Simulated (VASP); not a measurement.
# AgCl (Cm) in VASP: single point with PBE

Aim: the single point of AgCl with PBE.

All numbers are computed with VASP 6.6.1; they aren't measurements. Logs are shortened: lines on timing, memory, paths and dates and some standing lists are left out, and cuts for length are marked.

## 1. The cell of the first run

It takes space group Cm (No. 8, monoclinic). The conventional cell has a = 5.546 Å, b = 5.546 Å, c = 3.922 Å, α = 90.00°, β = 135.00°, γ = 90.00°. Ag (site symmetry m) has 5 Cl at 2.33 to 3.03 Å within 3.1 Å. Cl (site symmetry m) has 5 Ag at 2.33 to 3.03 Å within 3.1 Å.

## 2. Single point, PBE (atom 2 (Cl) moved by (-0.450, -0.225) A along x and y)

INCAR

```
  PREC = Accurate
  ENCUT = 500
  EDIFF = 1E-6
  ISMEAR = 0
  SIGMA = 0.05
  LREAL = False
  LASPH = True
  NELM = 120
  ALGO = Normal
  ISIF = 2
  LWAVE = False
  LCHARG = False
  GGA = PE
  NBANDS = 16
  GGA_COMPAT = False
```

KPOINTS

```
regular mesh
0
Gamma
  8 8 8
```

POSCAR

```
AgCl
1.0
    0.0000000000      2.7731500000      2.7731500000
    2.7731500000      0.0000000000      2.7731500000
    2.7731500000      2.7731500000      0.0000000000
Ag Cl
1 1
Direct
    0.5000000000      0.5000000000      0.5000000000
    0.0405675856     -0.0405675856     -0.1217027568
```

Potentials or basis: VASP PAW PBE potentials, release 64 (Ag, Cl).

Launch:

```bash
cat potpaw_PBE.64/Ag/POTCAR potpaw_PBE.64/Cl/POTCAR > POTCAR
mpirun -np 1 vasp_std > vasp.out
```

OUTCAR:

```text
PREC = Accurate
   ENCUT = 500
   EDIFF = 1E-6
   ISMEAR = 0
   LREAL = False
   LASPH = True
   NELM = 120
   ISIF = 2
   GGA = PE

 ion  position               nearest neighbor table
   1  0.500  0.500  0.500-   2 2.33   2 2.59   2 2.82   2 2.82   2 3.03
   2  0.041  0.959  0.878-   1 2.33   1 2.59   1 2.82   1 2.82   1 3.03

  LATTYP: Found a face centered cubic cell.
 ALAT       =     5.5463000000

  Lattice vectors:

 A1 = (   0.0000000000,   2.7731500000,   2.7731500000)
 A2 = (   2.7731500000,   0.0000000000,   2.7731500000)
 A3 = (   2.7731500000,   2.7731500000,   0.0000000000)

Analysis of symmetry for initial positions (statically):
=====================================================================
 Subroutine PRICEL returns:
 Original cell was already a primitive cell.

 Routine SETGRP: Setting up the symmetry group for a
 face centered cubic supercell.

 Subroutine GETGRP returns: Found  2 space group operations
 (whereof  2 operations were pure point group operations)
 out of a pool of 48 trial point group operations.

The static configuration has the point symmetry C_1h.

Analysis of symmetry for dynamics (positions and initial velocities):
=====================================================================
 Subroutine PRICEL returns:
 Original cell was already a primitive cell.

 Routine SETGRP: Setting up the symmetry group for a
 face centered cubic supercell.

 Subroutine GETGRP returns: Found  2 space group operations
 (whereof  2 operations were pure point group operations)
 out of a pool of 48 trial point group operations.

The dynamic configuration has the point symmetry C_1h.

 Subroutine INISYM returns: Found  2 space group operations
 (whereof  2 operations are pure point group operations),
 and found     1 'primitive' translations

----------------------------------------------------------------------------------------

                                     Primitive cell

  volume of cell :      42.6530

  direct lattice vectors                    reciprocal lattice vectors
     0.000000000  2.773150000  2.773150000    -0.180300380  0.180300380  0.180300380
     2.773150000  0.000000000  2.773150000     0.180300380 -0.180300380  0.180300380
     2.773150000  2.773150000  0.000000000     0.180300380  0.180300380 -0.180300380

  length of vectors
     3.921826340  3.921826340  3.921826340     0.312289420  0.312289420  0.312289420

  position of ions in fractional coordinates (direct lattice)
     0.500000000  0.500000000  0.500000000
     0.040567586  0.959432414  0.878297243

  ion indices of the primitive-cell ions
   primitive index   ion index
                 1           1
                 2           2

----------------------------------------------------------------------------------------

 KPOINTS: regular mesh

Automatic generation of k-mesh.
 Grid dimensions read from file:
 generate k-points for:    8    8    8

 Generating k-lattice:

  Cartesian coordinates                     Fractional coordinates (reciprocal lattice)
    -0.022537548  0.022537548  0.022537548     0.125000000  0.000000000  0.000000000
     0.022537548 -0.022537548  0.022537548     0.000000000  0.125000000  0.000000000
     0.022537548  0.022537548 -0.022537548     0.000000000  0.000000000  0.125000000

  Length of vectors
     0.039036177  0.039036177  0.039036177

  Shift w.r.t. Gamma in fractional coordinates (k-lattice)
     0.000000000  0.000000000  0.000000000

 Subroutine IBZKPT returns following result:
 ===========================================

 Found    150 irreducible k-points:

 Following reciprocal coordinates:
            Coordinates               Weight
  0.000000  0.000000  0.000000      1.000000
  0.125000  0.000000  0.000000      4.000000
  0.000000  0.000000  0.125000      4.000000
  0.250000  0.000000  0.000000      4.000000
  0.000000  0.000000  0.250000      4.000000
  0.375000  0.000000  0.000000      4.000000
[... 16 lines left out ...]
  0.000000  0.125000  0.375000      4.000000
 -0.125000  0.250000 -0.125000      4.000000
 [... further k-points ...]
   k-points           NKPTS =    150   k-points in BZ     NKDIM =    150   number of bands    NBANDS=     16
   number of dos      NEDOS =    301   number of ions     NIONS =      2
   total plane-waves  NPLWV =  27000
   dimension x,y,z NGX =    30 NGY =   30 NGZ =   30
   dimension x,y,z NGXF=    60 NGYF=   60 NGZF=   60
   ions per type =               1   1
   NGX,Y,Z   is equivalent  to a cutoff of  12.72, 12.72, 12.72 a.u.
   NGXF,Y,Z  is equivalent  to a cutoff of  25.43, 25.43, 25.43 a.u.
 SYSTEM =  unknown system
   PREC   = accura    normal or accurate (medium, high low for compatibility)
   ISTART =      0    job   : 0-new  1-cont  2-samecut
   ICHARG =      2    charge: 1-file 2-atom 10-const
   ISPIN  =      1    spin polarized calculation?
   LNONCOLLINEAR =      F non collinear calculations
   LSORBIT =      F    spin-orbit coupling
   LASPH  =      T    aspherical Exc in radial PAW
   ENCUT  =  500.0 eV  36.75 Ry    6.06 a.u.   7.15  7.15  7.15*2*pi/ulx,y,z
   NELM   =    120;   NELMIN=  2; NELMDL= -5     # of ELM steps
   EDIFF  = 0.1E-05   stopping-criterion for ELM
   LREAL  =      F    real-space projection
   EDIFFG = 0.1E-04   stopping-criterion for IOM
   NSW    =      0    number of steps for IOM
   IBRION =     -1    ionic relax: 0-MD 1-quasi-New 2-CG
   NFREE  =      0    steps in history (QN), initial steepest desc. (CG)
   ISIF   =      2    stress and relaxation
   ISYM   =      2    0-nonsym 1-usesym 2-fastsym
   POTIM  = 0.5000    time-step for ionic-motion
   TEBEG  =    0.0;   TEEND  =   0.0 temperature during run
   PSTRESS=    0.0 pullay stress
   NELECT =      18.0000    total number of electrons
   NUPDOWN=      -1.0000    fix difference up-down
   EMIN   =  10.00;   EMAX   =-10.00  energy-range for DOS
   EFERMI =   0.00;   METHOD = LEGACY
   ISMEAR =     0;   SIGMA  =   0.05  broadening in eV -4-tet -1-fermi 0-gaus
   EFERMI_NEDOS =   21; number of points for ismear=-14 and -15
   IALGO  =     38    algorithm
   IMIX   =      4    mixing-type and parameters
     AMIX     =   0.40;   BMIX     =  1.00
     AMIX_MAG =   1.60;   BMIX_MAG =  1.00
  volume/ion in A,a.u.               =      21.33       143.92
  Fermi-wavevector in a.u.,A,eV,Ry     =   1.227955  2.320498 20.515850  1.507872
  Thomas-Fermi vector in A             =   2.362898
   LORBIT       =      0    0 simple, 1 ext, 2 COOP (PROOUT), +10 PAW based schemes
   GGA     = PE    functional components
   LHFCALC =     F    Hartree Fock is set to
   AEXX    =    0.0000 exact exchange contribution
   IVDW    =     0    specifies the selected vdW correction
   LEPSILON=     F    determine dielectric tensor
   LRPA    =     F    only Hartree local field effects (RPA)
 non-spin polarized calculation
 Gauss-broadening in eV      SIGMA  =   0.05
  energy-cutoff  :      500.00
  volume of cell :       42.65
 maximum number of plane-waves:      1106
 NGX is ok and might be reduce to    30

 number of electron      18.0000003 magnetization

 Free energy of the ion-electron system (eV)
  ---------------------------------------------------
  ext. energy  EPLUGINS =         0.00000000
  ---------------------------------------------------
  free energy    TOTEN  =        -5.17791608 eV

  energy without entropy =       -5.17791608  energy(sigma->0) =       -5.17791608

 E-fermi :   4.2552     XC(G=0):  -9.9199

 val. band max:        3.9679658658   @ k =   0.0000   0.0000   0.5000
 cond. band min:       4.8763483591   @ k =   0.0000   0.0000   0.0000
 fundamental gap:      0.9083824933
 Fermi energy:         4.2552414354

 k-point     1 :       0.0000    0.0000    0.0000
  band No.  band energies     occupation
      1     -11.4846      2.00000
      2      -0.3849      2.00000
      3       0.1826      2.00000
      4       0.4225      2.00000
      5       1.3025      2.00000
      6       1.3636      2.00000
[... 8 lines left out ...]
     15      16.6503      0.00000
     16      17.0835      0.00000

 k-point     2 :       0.1250    0.0000    0.0000
  band No.  band energies     occupation
      1     -11.4284      2.00000
      2      -0.5621      2.00000
      3       0.1273      2.00000
      4       0.3711      2.00000
      5       1.2872      2.00000
      6       1.3410      2.00000
[... 8 lines left out ...]
     15      16.2221      0.00000
     16      17.1296      0.00000

 k-point     3 :       0.0000    0.0000    0.1250
  band No.  band energies     occupation
      1     -11.4294      2.00000
      2      -0.5218      2.00000
      3      -0.0195      2.00000
      4       0.3405      2.00000
      5       1.3191      2.00000
      6       1.3770      2.00000
[... 8 lines left out ...]
     15      16.1769      0.00000
     16      16.9167      0.00000

 k-point     4 :       0.2500    0.0000    0.0000
  band No.  band energies     occupation
      1     -11.2877      2.00000
      2      -0.9758      2.00000
      3      -0.1072      2.00000
      4       0.1898      2.00000
      5       1.2633      2.00000
      6       1.4038      2.00000
[... 8 lines left out ...]
     15      16.2318      0.00000
     16      16.8217      0.00000
[... 324 lines left out ...]
 k-point    22 :       0.1250    0.1250   -0.2500
  band No.  band energies     occupation
      1     -11.1686      2.00000
      2      -1.0455      2.00000
      3      -0.5960      2.00000
      4      -0.2671      2.00000
      5       1.4998      2.00000
      6       1.5317      2.00000
[... 8 lines left out ...]
     15      17.5361      0.00000
     16      17.7360      0.00000

 k-point    23 :       0.0000    0.1250    0.3750
  band No.  band energies     occupation
      1     -11.1649      2.00000
      2      -1.2654      2.00000
      3      -0.5208      2.00000
      4      -0.0451      2.00000
      5       1.4176      2.00000
      6       1.5924      2.00000
[... 8 lines left out ...]
     15      17.7119      0.00000
     16      17.9237      0.00000

 k-point    24 :      -0.1250    0.2500   -0.1250
  band No.  band energies     occupation
      1     -11.1625      2.00000
      2      -1.1805      2.00000
      3      -0.2680      2.00000
      4      -0.0404      2.00000
      5       1.3710      2.00000
      6       1.4474      2.00000
[... 8 lines left out ...]
     15      17.3857      0.00000
     16      17.9202      0.00000

 [... further k-points ...]

------------------------ aborting loop because EDIFF is reached ----------------------------------------

  FORCE on cell =-STRESS in cart. coord.  units (eV):
  Direction    XX          YY          ZZ          XY          YZ          ZX
  --------------------------------------------------------------------------------------
  -------------------------------------------------------------------------------------
  Total        3.5009002      0.9836674      0.4581286     -0.6095851      0.0000000      0.0000000
  in kB      131.5043855     36.9495174     17.2086929    -22.8978561      0.0000000      0.0000000
  external PRESSURE =      61.8875319 kB  Pullay stress =       0.0000000 kB

 VOLUME and BASIS-vectors are now :
 -----------------------------------------------------------------------------
  energy-cutoff  :      500.00
  volume of cell :       42.65
      direct lattice vectors                 reciprocal lattice vectors
     0.000000000  2.773150000  2.773150000    -0.180300380  0.180300380  0.180300380
     2.773150000  0.000000000  2.773150000     0.180300380 -0.180300380  0.180300380
     2.773150000  2.773150000  0.000000000     0.180300380  0.180300380 -0.180300380

 POSITION                                       TOTAL-FORCE (eV/Angst)
 -----------------------------------------------------------------------------------
      2.77315      2.77315      2.77315        -1.258726     -0.096111      0.000000
      5.09630      2.54815      2.77315         1.258726      0.096111      0.000000
 -----------------------------------------------------------------------------------
    total drift:                               -0.000260     -0.000079      0.000000

  FREE ENERGIE OF THE ION-ELECTRON SYSTEM (eV)
  ---------------------------------------------------
  free  energy   TOTEN  =        -5.1779160783 eV

  energy  without entropy=       -5.1779160783  energy(sigma->0) =       -5.17791608
```

It took 74 s on 1 thread of Intel Xeon Platinum 8488C (Sapphire Rapids), shared host; peak memory 0.23 GiB.

What came out:

```yaml
Free_energy: -5.1779 eV
Pressure: 6.2 GPa
Largest_force: 1.262 eV/Å
Band_gap_on_the_k_mesh: 0.91 eV (least direct gap 1.76 eV)
```

Forces on the atoms (eV/Å):
```
Ag  -1.259 -0.096  0.000
Cl   1.259  0.096  0.000
```

Caveat: the cell differs from its parent crystal (atom 2 (Cl) moved by (-0.450, -0.225) A along x and y); the stress differs along the axes, from 2 to 13 GPa; forces of over 1 eV/Å act on the atoms, so gaps and moduli don't describe the material at rest.
